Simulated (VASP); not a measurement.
# TaBAsS2 (an interface model) in VASP: single point with revPBE+D3(BJ)

Aim: the single point of TaBAsS2 (an interface model) with revPBE+D3(BJ).

Program: VASP 6.6.1. These are calculated values, not measurements. Logs are shortened: lines on timing, memory, paths and dates and some standing lists are left out, and cuts for length are marked.

### 1 The cell of the first run

The cell holds layers of an interface, 5 atoms: a = 3.341 Å, b = 3.341 Å, c = 21.320 Å, α = 90.00°, β = 90.00°, γ = 120.00°.

### 2 Single point, revPBE+D3(BJ)

INCAR reads:

```
SYSTEM = TaBAsS2
ALGO = Normal ; DIPOL = 0.5 0.5 0.514
EDIFF = 1E-6 ; ENCUT = 420
GGA = RE ; GGA_COMPAT = .FALSE.
IDIPOL = 3 ; ISIF = 2
ISMEAR = 0 ; IVDW = 12
LASPH = .TRUE. ; LCHARG = .FALSE.
LDIPOL = .TRUE. ; LREAL = .FALSE.
LWAVE = .FALSE. ; NBANDS = 24
NELM = 120 ; NELMDL = -8
PREC = Accurate ; SIGMA = 0.04
```

KPOINTS reads:

```
k-points
0
G
  12 12 1
  0 0 0
```

POSCAR reads:

```
TaBAsS2
1.0
    3.3406059672      0.0000000000      0.0000000000
   -1.6703029836      2.8930496316      0.0000000000
    0.0000000000      0.0000000000     21.3200000000
S Ta B As
2 1 1 1
Direct
    0.6666666667      0.3333333333      0.3561184662
    0.6666666667      0.3333333333      0.5023206807
    0.3333333333      0.6666666667      0.4293821164
    0.3333333333      0.6666666667      0.6441022343
    0.0000000000      0.0000000000      0.6393710614
```

Potentials or basis: VASP PAW PBE potentials, release 64 (S, Ta_pv, B, As).

Command:

```bash
$ cat potpaw_PBE.64/S/POTCAR potpaw_PBE.64/Ta_pv/POTCAR potpaw_PBE.64/B/POTCAR potpaw_PBE.64/As/POTCAR > POTCAR
$ mpirun -np 1 vasp_std > vasp.out
```

OUTCAR:

```text
SYSTEM = TaBAsS2
   EDIFF = 1E-6
   ENCUT = 420
   GGA = RE
   ISIF = 2
   ISMEAR = 0
   IVDW = 12
   LASPH = .TRUE.
   LREAL = .FALSE.
   NELM = 120
   NELMDL = -8
   PREC = Accurate
 IVDW          = 12

 ion  position               nearest neighbor table
   1  0.667  0.333  0.356-   3 2.48   3 2.48   3 2.48
   2  0.667  0.333  0.502-   3 2.48   3 2.48   3 2.48
   3  0.333  0.667  0.429-   2 2.48   2 2.48   2 2.48   1 2.48   1 2.48   1 2.48
   4  0.333  0.667  0.644-   5 1.93   5 1.93   5 1.93
   5  0.000  0.000  0.639-   4 1.93   4 1.93   4 1.93

  LATTYP: Found a hexagonal cell.
 ALAT       =     3.3406059672
 C/A-ratio  =     6.3820756501

  Lattice vectors:

 A1 = (   3.3406059672,   0.0000000000,   0.0000000000)
 A2 = (  -1.6703029836,   2.8930496316,   0.0000000000)
 A3 = (   0.0000000000,   0.0000000000,  21.3200000000)

Analysis of symmetry for initial positions (statically):
=====================================================================
 Subroutine PRICEL returns:
 Original cell was already a primitive cell.

 Routine SETGRP: Setting up the symmetry group for a
 hexagonal supercell.

 Subroutine GETGRP returns: Found  6 space group operations
 (whereof  6 operations were pure point group operations)
 out of a pool of 24 trial point group operations.

The static configuration has the point symmetry C_3v.

Analysis of symmetry for dynamics (positions and initial velocities):
=====================================================================
 Subroutine PRICEL returns:
 Original cell was already a primitive cell.

 Routine SETGRP: Setting up the symmetry group for a
 hexagonal supercell.

 Subroutine GETGRP returns: Found  6 space group operations
 (whereof  6 operations were pure point group operations)
 out of a pool of 24 trial point group operations.

The dynamic configuration has the point symmetry C_3v.

 Subroutine INISYM returns: Found  6 space group operations
 (whereof  6 operations are pure point group operations),
 and found     1 'primitive' translations

----------------------------------------------------------------------------------------

                                     Primitive cell

  volume of cell :     206.0480

  direct lattice vectors                    reciprocal lattice vectors
     3.340605967  0.000000000  0.000000000     0.299346888  0.172828006  0.000000000
    -1.670302984  2.893049632  0.000000000     0.000000000  0.345656013  0.000000000
     0.000000000  0.000000000 21.320000000     0.000000000  0.000000000  0.046904315

  length of vectors
     3.340605967  3.340605967 21.320000000     0.345656013  0.345656013  0.046904315

  position of ions in fractional coordinates (direct lattice)
     0.666666667  0.333333333  0.356118466
     0.666666667  0.333333333  0.502320681
     0.333333333  0.666666667  0.429382116
     0.333333333  0.666666667  0.644102234
     0.000000000  0.000000000  0.639371061

  ion indices of the primitive-cell ions
   primitive index   ion index
                 1           1
                 2           2
                 3           3
                 4           4
                 5           5

----------------------------------------------------------------------------------------

 KPOINTS: k-points

Automatic generation of k-mesh.
 Grid dimensions read from file:
 generate k-points for:   12   12    1

 Generating k-lattice:

  Cartesian coordinates                     Fractional coordinates (reciprocal lattice)
     0.024945574  0.014402334  0.000000000     0.083333333  0.000000000  0.000000000
     0.000000000  0.028804668  0.000000000     0.000000000  0.083333333  0.000000000
     0.000000000  0.000000000  0.046904315     0.000000000  0.000000000  1.000000000

  Length of vectors
     0.028804668  0.028804668  0.046904315

  Shift w.r.t. Gamma in fractional coordinates (k-lattice)
     0.000000000  0.000000000  0.000000000

 Subroutine IBZKPT returns following result:
 ===========================================

 Found     19 irreducible k-points:

 Following reciprocal coordinates:
            Coordinates               Weight
  0.000000  0.000000  0.000000      1.000000
  0.083333 -0.000000  0.000000      6.000000
  0.166667  0.000000  0.000000      6.000000
  0.250000 -0.000000  0.000000      6.000000
  0.333333  0.000000  0.000000      6.000000
  0.416667 -0.000000  0.000000      6.000000
[... 11 lines left out ...]
  0.333333  0.250000  0.000000     12.000000
  0.333333  0.333333  0.000000      2.000000
   k-points           NKPTS =     19   k-points in BZ     NKDIM =     19   number of bands    NBANDS=     24
   number of dos      NEDOS =    301   number of ions     NIONS =      5
   total plane-waves  NPLWV =  82944
   dimension x,y,z NGX =    24 NGY =   24 NGZ =  144
   dimension x,y,z NGXF=    48 NGYF=   48 NGZF=  288
   ions per type =               2   1   1   1
   NGX,Y,Z   is equivalent  to a cutoff of  11.94, 11.94, 11.23 a.u.
   NGXF,Y,Z  is equivalent  to a cutoff of  23.89, 23.89, 22.46 a.u.
 SYSTEM =  TaBAsS2
   PREC   = accura    normal or accurate (medium, high low for compatibility)
   ISTART =      0    job   : 0-new  1-cont  2-samecut
   ICHARG =      2    charge: 1-file 2-atom 10-const
   ISPIN  =      1    spin polarized calculation?
   LNONCOLLINEAR =      F non collinear calculations
   LSORBIT =      F    spin-orbit coupling
   LASPH  =      T    aspherical Exc in radial PAW
   ENCUT  =  420.0 eV  30.87 Ry    5.56 a.u.   5.58  5.58 35.63*2*pi/ulx,y,z
   NELM   =    120;   NELMIN=  2; NELMDL= -8     # of ELM steps
   EDIFF  = 0.1E-05   stopping-criterion for ELM
   LREAL  =      F    real-space projection
   EDIFFG = 0.1E-04   stopping-criterion for IOM
   NSW    =      0    number of steps for IOM
   IBRION =     -1    ionic relax: 0-MD 1-quasi-New 2-CG
   NFREE  =      0    steps in history (QN), initial steepest desc. (CG)
   ISIF   =      2    stress and relaxation
   ISYM   =      2    0-nonsym 1-usesym 2-fastsym
   POTIM  = 0.5000    time-step for ionic-motion
   TEBEG  =    0.0;   TEEND  =   0.0 temperature during run
   PSTRESS=    0.0 pullay stress
   NELECT =      31.0000    total number of electrons
   NUPDOWN=      -1.0000    fix difference up-down
   EMIN   =  10.00;   EMAX   =-10.00  energy-range for DOS
   EFERMI =   0.00;   METHOD = LEGACY
   ISMEAR =     0;   SIGMA  =   0.04  broadening in eV -4-tet -1-fermi 0-gaus
   EFERMI_NEDOS =   21; number of points for ismear=-14 and -15
   IALGO  =     38    algorithm
   IMIX   =      4    mixing-type and parameters
     AMIX     =   0.40;   BMIX     =  1.00
     AMIX_MAG =   1.60;   BMIX_MAG =  1.00
  volume/ion in A,a.u.               =      41.21       278.10
  Fermi-wavevector in a.u.,A,eV,Ry     =   0.870708  1.645400 10.315022  0.758133
  Thomas-Fermi vector in A             =   1.989712
   LORBIT       =      0    0 simple, 1 ext, 2 COOP (PROOUT), +10 PAW based schemes
   GGA     = RE    functional components
   LHFCALC =     F    Hartree Fock is set to
   AEXX    =    0.0000 exact exchange contribution
   IVDW    =    12    specifies the selected vdW correction
   LEPSILON=     F    determine dielectric tensor
   LRPA    =     F    only Hartree local field effects (RPA)
 non-spin polarized calculation
 Gauss-broadening in eV      SIGMA  =   0.04
  energy-cutoff  :      420.00
  volume of cell :      206.05
 maximum number of plane-waves:      4083
 NGX is ok and might be reduce to    24
   NGX = 11   NGY = 11   NGZ = 71

 dipolmoment           0.000000      0.000000      0.118693 electrons x Angstroem

 number of electron      30.9999999 magnetization

 dipolmoment           0.000000      0.000000     -0.036944 electrons x Angstroem

 Free energy of the ion-electron system (eV)
  ---------------------------------------------------
  ext. energy  EPLUGINS =         0.00000000
  ---------------------------------------------------
  free energy    TOTEN  =       -32.28166775 eV

  energy without entropy =      -32.28011391  energy(sigma->0) =      -32.28089083

 E-fermi :  -1.1047     XC(G=0):  -5.0272

 val. band max:       -1.1068310156   @ k =   0.3333   0.3333   0.0000
 cond. band min:      -1.0513968555   @ k =   0.3333   0.1667   0.0000
 fundamental gap:      0.0554341601
 Fermi energy:        -1.1047468261

 k-point     1 :       0.0000    0.0000    0.0000
  band No.  band energies     occupation
      1     -35.6988      2.00000
      2     -35.5932      2.00000
      3     -35.5932      2.00000
      4     -15.3052      2.00000
      5     -14.8776      2.00000
      6     -13.6271      2.00000
[... 16 lines left out ...]
     23       3.6004      0.00000
     24       4.0576      0.00000

 k-point     2 :       0.0833   -0.0000    0.0000
  band No.  band energies     occupation
      1     -35.6951      2.00000
      2     -35.6131      2.00000
      3     -35.5978      2.00000
      4     -15.2082      2.00000
      5     -14.7798      2.00000
      6     -13.5966      2.00000
[... 16 lines left out ...]
     23       4.0037      0.00000
     24       4.3694      0.00000

 k-point     3 :       0.1667    0.0000    0.0000
  band No.  band energies     occupation
      1     -35.6850      2.00000
      2     -35.6669      2.00000
      3     -35.6102      2.00000
      4     -14.9307      2.00000
      5     -14.4932      2.00000
      6     -13.5100      2.00000
[... 16 lines left out ...]
     23       4.6744      0.00000
     24       4.9026      0.00000
[... 379 lines left out ...]
 k-point    18 :       0.3333    0.2500    0.0000
  band No.  band energies     occupation
      1     -35.8325      2.00000
      2     -35.7438      2.00000
      3     -35.6381      2.00000
      4     -13.3777      2.00000
      5     -13.0480      2.00000
      6     -12.0782      2.00000
[... 16 lines left out ...]
     23       5.6789      0.00000
     24       6.2135      0.00000

 k-point    19 :       0.3333    0.3333    0.0000
  band No.  band energies     occupation
      1     -35.8115      2.00000
      2     -35.7769      2.00000
      3     -35.6362      2.00000
      4     -13.3117      2.00000
      5     -13.0154      2.00000
      6     -11.8849      2.00000
[... 16 lines left out ...]
     23       5.9604      0.00000
     24       6.2163      0.00000

------------------------ aborting loop because EDIFF is reached ----------------------------------------

 vacuum level on the upper side and lower side of the slab       (xc-potential included)        -0.368         0.311

 Edisp (eV)   -2.87841

 E8    (eV) :    -2.0134

  FORCE on cell =-STRESS in cart. coord.  units (eV):
  Direction    XX          YY          ZZ          XY          YZ          ZX
  --------------------------------------------------------------------------------------
  -------------------------------------------------------------------------------------
  Total      -0.44998    -0.44998    -0.00843    -0.00000     0.00000    -0.00000
  in kB      -3.49890    -3.49890    -0.06552    -0.00000     0.00000    -0.00000
  external pressure =       -2.35 kB  Pullay stress =        0.00 kB

 VOLUME and BASIS-vectors are now :
 -----------------------------------------------------------------------------
  energy-cutoff  :      420.00
  volume of cell :      206.05
      direct lattice vectors                 reciprocal lattice vectors
     3.340605967  0.000000000  0.000000000     0.299346888  0.172828006  0.000000000
    -1.670302984  2.893049632  0.000000000     0.000000000  0.345656013  0.000000000
     0.000000000  0.000000000 21.320000000     0.000000000  0.000000000  0.046904315

 POSITION                                       TOTAL-FORCE (eV/Angst)
 -----------------------------------------------------------------------------------
      1.67030      0.96435      7.59245         0.000000      0.000000     -0.002076
      1.67030      0.96435     10.70948         0.000000      0.000000      0.000423
     -0.00000      1.92870      9.15443        -0.000000     -0.000000      0.001154
     -0.00000      1.92870     13.73226        -0.000000      0.000000      0.008098
      0.00000      0.00000     13.63139        -0.000000      0.000000     -0.007599
 -----------------------------------------------------------------------------------
    total drift:                               -0.000000      0.000000      0.005698

  FREE ENERGIE OF THE ION-ELECTRON SYSTEM (eV)
  ---------------------------------------------------
  free  energy   TOTEN  =       -35.1600733875 eV

  energy  without entropy=      -35.1585195422  energy(sigma->0) =      -35.15929646

 vacuum level on the upper side and lower side of the slab         4.042         4.741
```

Wall time 2.3 min (1 thread of Intel Xeon (Emerald Rapids), shared host); peak memory 0.33 GiB.

What came out:

```
Free energy                : -35.1601 eV
Largest force              : 0.008 eV/Å
Band gap on the k mesh     : zero (an odd number of electrons rules out a gap without spin polarisation)
Dispersion energy per atom : -0.576 eV
```

Forces on the atoms (eV/Å):
```
S    0.000  0.000 -0.002
S    0.000  0.000  0.000
Ta   0.000  0.000  0.001
B    0.000  0.000  0.008
As   0.000  0.000 -0.008
```

Caveat: the PAW data sets were made with another functional, which shifts forces and pressure a little; spin-orbit coupling is left out, which moves the levels of the heavy elements; an odd number of electrons without spin polarisation forces a metal; a magnetic or distorted state may lie lower.

The gap in the log of VASP goes by the Fermi energy; the results here count the filled bands.